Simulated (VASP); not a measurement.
# BeTe (F-43m) in VASP: a series of runs

BeTe is run at these levels: LDA; tasks: single point, relaxation of cell and atoms.

Program: VASP 6.6.1. These are calculated values, not measurements. Logs are shortened: lines on timing, memory, paths and dates and some standing lists are left out, and cuts for length are marked.

## (1) The cell of the first run

Symmetry: F-43m, No. 216, cubic system. Conventional cell: a = 5.070 Å, b = 5.070 Å, c = 5.070 Å, α = 90.00°, β = 90.00°, γ = 90.00°. Be (site symmetry -43m) has 4 Te at 2.20 Å within 2.9 Å. Within 2.9 Å of Te (site symmetry -43m) lie 4 Be at 2.20 Å.

## (2) Single point, LDA

Input file INCAR:

```
SYSTEM = BeTe
ALGO     = Normal         ! electronic algorithm
EDIFF    = 1E-6           ! SCF threshold, eV
ENCUT    = 600            ! plane-wave cutoff, eV
GGA_COMPAT= .FALSE.      
ISIF     = 2              ! what is computed and relaxed
ISMEAR   = 0              ! smearing method
LASPH    = .TRUE.         ! aspherical terms in the spheres
LCHARG   = .FALSE.        ! write CHGCAR
LREAL    = .FALSE.        ! projectors in reciprocal space
LWAVE    = .FALSE.        ! write WAVECAR
NBANDS   = 11             ! bands
NELM     = 120            ! most SCF steps
PREC     = Accurate       ! precision mode
SIGMA    = 0.01           ! smearing width, eV
```

Input file KPOINTS:

```
k-points
0
G
  8 8 8
  0 0 0
```

Input file POSCAR:

```
BeTe
1.0
    0.0000000000      2.5349726885      2.5349726885
    2.5349726885      0.0000000000      2.5349726885
    2.5349726885      2.5349726885      0.0000000000
Be Te
1 1
Direct
    0.0000000000      0.0000000000      0.0000000000
    0.7500000000      0.7500000000      0.7500000000
```

Potentials or basis: VASP PAW LDA potentials, release 64 (Be, Te).

On the command line:

```sh
cat potpaw_LDA.64/Be/POTCAR potpaw_LDA.64/Te/POTCAR > POTCAR
mpirun -np 1 vasp_std > vasp.out
```

OUTCAR:

```text
SYSTEM = BeTe
   EDIFF = 1E-6
   ENCUT = 600
   ISIF = 2
   ISMEAR = 0
   LASPH = .TRUE.
   LREAL = .FALSE.
   NELM = 120
   PREC = Accurate

 ion  position               nearest neighbor table
   1  0.000  0.000  0.000-   2 2.20   2 2.20   2 2.20   2 2.20
   2  0.750  0.750  0.750-   1 2.20   1 2.20   1 2.20   1 2.20

  LATTYP: Found a face centered cubic cell.
 ALAT       =     5.0699453770

  Lattice vectors:

 A1 = (   0.0000000000,   2.5349726885,   2.5349726885)
 A2 = (   2.5349726885,   0.0000000000,   2.5349726885)
 A3 = (   2.5349726885,   2.5349726885,   0.0000000000)

Analysis of symmetry for initial positions (statically):
=====================================================================
 Subroutine PRICEL returns:
 Original cell was already a primitive cell.

 Routine SETGRP: Setting up the symmetry group for a
 face centered cubic supercell.

 Subroutine GETGRP returns: Found 24 space group operations
 (whereof 24 operations were pure point group operations)
 out of a pool of 48 trial point group operations.

The static configuration has the point symmetry T_d .

Analysis of symmetry for dynamics (positions and initial velocities):
=====================================================================
 Subroutine PRICEL returns:
 Original cell was already a primitive cell.

 Routine SETGRP: Setting up the symmetry group for a
 face centered cubic supercell.

 Subroutine GETGRP returns: Found 24 space group operations
 (whereof 24 operations were pure point group operations)
 out of a pool of 48 trial point group operations.

The dynamic configuration has the point symmetry T_d .

 Subroutine INISYM returns: Found 24 space group operations
 (whereof 24 operations are pure point group operations),
 and found     1 'primitive' translations

----------------------------------------------------------------------------------------

                                     Primitive cell

  volume of cell :      32.5799

  direct lattice vectors                    reciprocal lattice vectors
     0.000000000  2.534972688  2.534972688    -0.197240784  0.197240784  0.197240784
     2.534972688  0.000000000  2.534972688     0.197240784 -0.197240784  0.197240784
     2.534972688  2.534972688  0.000000000     0.197240784  0.197240784 -0.197240784

  length of vectors
     3.584992756  3.584992756  3.584992756     0.341631059  0.341631059  0.341631059

  position of ions in fractional coordinates (direct lattice)
     0.000000000  0.000000000  0.000000000
     0.750000000  0.750000000  0.750000000

  ion indices of the primitive-cell ions
   primitive index   ion index
                 1           1
                 2           2

----------------------------------------------------------------------------------------

 KPOINTS: k-points

Automatic generation of k-mesh.
 Grid dimensions read from file:
 generate k-points for:    8    8    8

 Generating k-lattice:

  Cartesian coordinates                     Fractional coordinates (reciprocal lattice)
    -0.024655098  0.024655098  0.024655098     0.125000000  0.000000000  0.000000000
     0.024655098 -0.024655098  0.024655098     0.000000000  0.125000000  0.000000000
     0.024655098  0.024655098 -0.024655098     0.000000000  0.000000000  0.125000000

  Length of vectors
     0.042703882  0.042703882  0.042703882

  Shift w.r.t. Gamma in fractional coordinates (k-lattice)
     0.000000000  0.000000000  0.000000000

 Subroutine IBZKPT returns following result:
 ===========================================

 Found     29 irreducible k-points:

 Following reciprocal coordinates:
            Coordinates               Weight
  0.000000  0.000000  0.000000      1.000000
  0.125000  0.000000  0.000000      8.000000
  0.250000  0.000000  0.000000      8.000000
  0.375000  0.000000  0.000000      8.000000
  0.500000  0.000000  0.000000      4.000000
  0.125000  0.125000  0.000000      6.000000
[... 16 lines left out ...]
  0.500000  0.250000  0.125000     48.000000
 -0.375000  0.250000  0.125000     24.000000
 [... further k-points ...]
   k-points           NKPTS =     29   k-points in BZ     NKDIM =     29   number of bands    NBANDS=     11
   number of dos      NEDOS =    301   number of ions     NIONS =      2
   total plane-waves  NPLWV =  27000
   dimension x,y,z NGX =    30 NGY =   30 NGZ =   30
   dimension x,y,z NGXF=    60 NGYF=   60 NGZF=   60
   ions per type =               1   1
   NGX,Y,Z   is equivalent  to a cutoff of  13.91, 13.91, 13.91 a.u.
   NGXF,Y,Z  is equivalent  to a cutoff of  27.82, 27.82, 27.82 a.u.
 SYSTEM =  BeTe
   PREC   = accura    normal or accurate (medium, high low for compatibility)
   ISTART =      0    job   : 0-new  1-cont  2-samecut
   ICHARG =      2    charge: 1-file 2-atom 10-const
   ISPIN  =      1    spin polarized calculation?
   LNONCOLLINEAR =      F non collinear calculations
   LSORBIT =      F    spin-orbit coupling
   LASPH  =      T    aspherical Exc in radial PAW
   ENCUT  =  600.0 eV  44.10 Ry    6.64 a.u.   7.16  7.16  7.16*2*pi/ulx,y,z
   NELM   =    120;   NELMIN=  2; NELMDL= -5     # of ELM steps
   EDIFF  = 0.1E-05   stopping-criterion for ELM
   LREAL  =      F    real-space projection
   EDIFFG = 0.1E-04   stopping-criterion for IOM
   NSW    =      0    number of steps for IOM
   IBRION =     -1    ionic relax: 0-MD 1-quasi-New 2-CG
   NFREE  =      0    steps in history (QN), initial steepest desc. (CG)
   ISIF   =      2    stress and relaxation
   ISYM   =      2    0-nonsym 1-usesym 2-fastsym
   POTIM  = 0.5000    time-step for ionic-motion
   TEBEG  =    0.0;   TEEND  =   0.0 temperature during run
   PSTRESS=    0.0 pullay stress
   NELECT =       8.0000    total number of electrons
   NUPDOWN=      -1.0000    fix difference up-down
   EMIN   =  10.00;   EMAX   =-10.00  energy-range for DOS
   EFERMI =   0.00;   METHOD = LEGACY
   ISMEAR =     0;   SIGMA  =   0.01  broadening in eV -4-tet -1-fermi 0-gaus
   EFERMI_NEDOS =   21; number of points for ismear=-14 and -15
   IALGO  =     38    algorithm
   IMIX   =      4    mixing-type and parameters
     AMIX     =   0.40;   BMIX     =  1.00
     AMIX_MAG =   1.60;   BMIX_MAG =  1.00
  volume/ion in A,a.u.               =      16.29       109.93
  Fermi-wavevector in a.u.,A,eV,Ry     =   1.025152  1.937256 14.298857  1.050936
  Thomas-Fermi vector in A             =   2.158977
   LORBIT       =      0    0 simple, 1 ext, 2 COOP (PROOUT), +10 PAW based schemes
   GGA     = CA    functional components
   LHFCALC =     F    Hartree Fock is set to
   AEXX    =    0.0000 exact exchange contribution
   IVDW    =     0    specifies the selected vdW correction
   LEPSILON=     F    determine dielectric tensor
   LRPA    =     F    only Hartree local field effects (RPA)
 non-spin polarized calculation
 Gauss-broadening in eV      SIGMA  =   0.01
  energy-cutoff  :      600.00
  volume of cell :       32.58
 maximum number of plane-waves:      1106
 NGX is ok and might be reduce to    30

 number of electron       8.0000000 magnetization

 Free energy of the ion-electron system (eV)
  ---------------------------------------------------
  ext. energy  EPLUGINS =         0.00000000
  ---------------------------------------------------
  free energy    TOTEN  =        -7.93005953 eV

  energy without entropy =       -7.93005953  energy(sigma->0) =       -7.93005953

 E-fermi :   9.2456     XC(G=0): -10.5445

 val. band max:        9.1363770096   @ k =   0.0000   0.0000   0.0000
 cond. band min:      10.0854688910   @ k =   0.5000   0.5000   0.0000
 fundamental gap:      0.9490918814
 Fermi energy:         9.2456410072

 k-point     1 :       0.0000    0.0000    0.0000
  band No.  band energies     occupation
      1      -5.7259      2.00000
      2       9.1364      2.00000
      3       9.1364      2.00000
      4       9.1364      2.00000
      5      12.3068      0.00000
      6      12.3068      0.00000
      7      12.3068      0.00000
      8      15.4510      0.00000
      9      17.6860      0.00000
     10      20.0028      0.00000
     11      20.0028      0.00000

 k-point     2 :       0.1250    0.0000    0.0000
  band No.  band energies     occupation
      1      -5.5060      2.00000
      2       7.2914      2.00000
      3       8.7098      2.00000
      4       8.7098      2.00000
      5      12.8554      0.00000
      6      12.8554      0.00000
      7      12.8762      0.00000
      8      16.4610      0.00000
      9      18.0407      0.00000
     10      18.5439      0.00000
     11      18.5439      0.00000

 k-point     3 :       0.2500    0.0000    0.0000
  band No.  band energies     occupation
      1      -4.8762      2.00000
      2       4.5291      2.00000
      3       8.0129      2.00000
      4       8.0129      2.00000
      5      13.0995      0.00000
      6      13.5269      0.00000
      7      13.5269      0.00000
      8      16.9363      0.00000
      9      18.2825      0.00000
     10      18.2825      0.00000
     11      19.2483      0.00000

 k-point     4 :       0.3750    0.0000    0.0000
  band No.  band energies     occupation
      1      -3.9912      2.00000
      2       2.2354      2.00000
      3       7.5179      2.00000
      4       7.5179      2.00000
      5      13.1419      0.00000
      6      13.5151      0.00000
      7      13.5151      0.00000
      8      16.5826      0.00000
      9      19.7875      0.00000
     10      19.7875      0.00000
     11      20.5775      0.00000
[... 239 lines left out ...]
 k-point    22 :       0.3750    0.2500    0.1250
  band No.  band energies     occupation
      1      -4.3390      2.00000
      2       4.3625      2.00000
      3       5.6453      2.00000
      4       7.2096      2.00000
      5      12.4071      0.00000
      6      14.0329      0.00000
      7      14.9076      0.00000
      8      16.1985      0.00000
      9      19.0460      0.00000
     10      20.7177      0.00000
     11      22.1717      0.00000

 k-point    23 :       0.5000    0.2500    0.1250
  band No.  band energies     occupation
      1      -3.5193      2.00000
      2       2.6846      2.00000
      3       5.0285      2.00000
      4       6.4614      2.00000
      5      12.8624      0.00000
      6      13.9706      0.00000
      7      15.5409      0.00000
      8      16.9309      0.00000
      9      19.6377      0.00000
     10      20.7775      0.00000
     11      22.4164      0.00000

 k-point    24 :      -0.3750    0.2500    0.1250
  band No.  band energies     occupation
      1      -3.0411      2.00000
      2       1.8237      2.00000
      3       4.9564      2.00000
      4       6.0901      2.00000
      5      12.8493      0.00000
      6      13.8862      0.00000
      7      16.7049      0.00000
      8      17.7137      0.00000
      9      18.2657      0.00000
     10      21.2359      0.00000
     11      22.2789      0.00000

 [... further k-points ...]
[... 5 lines left out ...]
  --------------------------------------------------------------------------------------
  -------------------------------------------------------------------------------------
  Total        6.2526955      6.2526955      6.2526955     -0.0000000     -0.0000000     -0.0000000
  in kB      307.4878866    307.4878866    307.4878866     -0.0000000     -0.0000000     -0.0000000
  external PRESSURE =     307.4878866 kB  Pullay stress =       0.0000000 kB

 VOLUME and BASIS-vectors are now :
 -----------------------------------------------------------------------------
  energy-cutoff  :      600.00
  volume of cell :       32.58
      direct lattice vectors                 reciprocal lattice vectors
     0.000000000  2.534972688  2.534972688    -0.197240784  0.197240784  0.197240784
     2.534972688  0.000000000  2.534972688     0.197240784 -0.197240784  0.197240784
     2.534972688  2.534972688  0.000000000     0.197240784  0.197240784 -0.197240784

 POSITION                                       TOTAL-FORCE (eV/Angst)
 -----------------------------------------------------------------------------------
      0.00000      0.00000      0.00000        -0.000000     -0.000000      0.000000
      3.80246      3.80246      3.80246         0.000000      0.000000     -0.000000
 -----------------------------------------------------------------------------------
    total drift:                               -0.000000     -0.000000     -0.000000

  FREE ENERGIE OF THE ION-ELECTRON SYSTEM (eV)
  ---------------------------------------------------
  free  energy   TOTEN  =        -7.9300595294 eV

  energy  without entropy=       -7.9300595294  energy(sigma->0) =       -7.93005953
```

Wall time 12 s (1 thread of Intel Xeon Platinum 8259CL at 2.50GHz (Skylake/Cascade Lake), shared host); peak memory 0.15 GiB.

What came out:

| Item | Value |
| --- | --- |
| Free energy | -7.9301 eV |
| Pressure | 30.7 GPa |
| Band gap on the k mesh | 0.95 eV (least direct gap 3.17 eV) |

Levels at points of the mesh, in eV from the valence-band top:
```tsv
k point	band 1	band 2	band 3	band 4	band 5	band 6	band 7	band 8
(0.00, 0.00, 0.00)	-14.86	0.00	0.00	0.00	3.17	3.17	3.17	6.31
(0.50, 0.00, 0.00)	-12.59	-7.92	-1.79	-1.79	4.02	4.27	4.27	7.26
(0.50, 0.50, 0.00)	-11.74	-7.06	-4.07	-4.07	0.95	2.05	11.63	11.63
```

Caveat: the cell stands under pressure; spin-orbit coupling is left out, which moves the levels of the heavy elements. A k mesh can miss the band edges.

## (3) Relaxation of cell and atoms, LDA, target pressure 30 GPa, at which the enthalpy is minimised

This run uses another cell than the first one, of 21.42 Å³/atom.

Input file INCAR:

```
PREC = Accurate ; ENCUT = 600
EDIFF = 1E-7 ; ISMEAR = 0
SIGMA = 0.01 ; LREAL = False
LASPH = True ; NELM = 120
ALGO = Normal ; ISIF = 3
LWAVE = False ; LCHARG = False
GGA = CA ; IBRION = 2
NSW = 80 ; EDIFFG = -0.001
PSTRESS = 300.0 ; GGA_COMPAT = False
NELMIN = 4
```

Input file KPOINTS:

```
Automatic mesh
0
Gamma
  8 8 8
```

Input file POSCAR:

```
BeTe
1.0
    0.0000000000      2.7773062588      2.7773062588
    2.7773062588      0.0000000000      2.7773062588
    2.7773062588      2.7773062588      0.0000000000
Be Te
1 1
Direct
    0.0000000000      0.0000000000      0.0000000000
    0.7500000000      0.7500000000      0.7500000000
```

Potentials or basis: VASP PAW LDA potentials, release 64 (Be, Te).

On the command line:

```sh
cat potpaw_LDA.64/Be/POTCAR potpaw_LDA.64/Te/POTCAR > POTCAR
mpirun -np 1 vasp_std > vasp.out
```

It took 33 s on 1 thread of Intel Xeon Platinum 8259CL at 2.50GHz (Skylake/Cascade Lake), shared host; peak memory 0.17 GiB.

It converged, with:

```
Free energy                                                : -7.9575 eV
Relaxed volume                                             : 16.36 Å³/atom
Relaxed cell                                               : a = 3.590 Å, b = 3.590 Å, c = 3.590 Å, α = 60.00°, β = 60.00°, γ = 60.00°
Space group after relaxing (to 0.1 Å)                      : F-43m (No. 216)
Energy change on relaxing (the run minimises the enthalpy) : +384.5 meV/atom
Ionic steps                                                : 5
Pressure after relaxing                                    : 30.0 GPa
Band gap on the k mesh                                     : 0.96 eV (least direct gap 3.18 eV)
```

The path:
| step | energy change (eV) | largest force (eV/Å) | pressure (GPa) | volume (Å³) |
| --- | --- | --- | --- | --- |
| 1 | 0.0000 | 0.0000 | 0.27 | 42.85 |
| 2 | 5.4076 | 0.0000 | 144.28 | 22.62 |
| 3 | 0.6196 | 0.0000 | 25.82 | 33.58 |
| 4 | 0.7282 | 0.0000 | 28.88 | 32.94 |
| 5 | 0.7691 | 0.0000 | 30.00 | 32.72 |

Final structure:
```
CELL_PARAMETERS angstrom
0.00000 2.53866 2.53866
2.53866 0.00000 2.53866
2.53866 2.53866 0.00000
ATOMIC_POSITIONS crystal
Be 0.00000 0.00000 0.00000
Te 0.75000 0.75000 0.75000
```

Levels at points of the mesh, in eV from the valence-band top:
```csv
k point,band 2,band 3,band 4,band 5,band 6,band 7
"(0.00, 0.00, 0.00)",0.00,0.00,0.00,3.18,3.18,3.18
"(0.50, 0.00, 0.00)",-7.88,-1.78,-1.78,4.00,4.27,4.27
"(0.50, 0.50, 0.00)",-7.03,-4.05,-4.05,0.96,2.07,11.60
```

Caveat: the cell is relaxed towards a set pressure, so the run minimises the enthalpy, not the energy; the volume moved by over 15 % at a fixed basis, so the end points are rough; spin-orbit coupling is left out, which moves the levels of the heavy elements. Zero-point motion and thermal expansion aren't in these numbers.
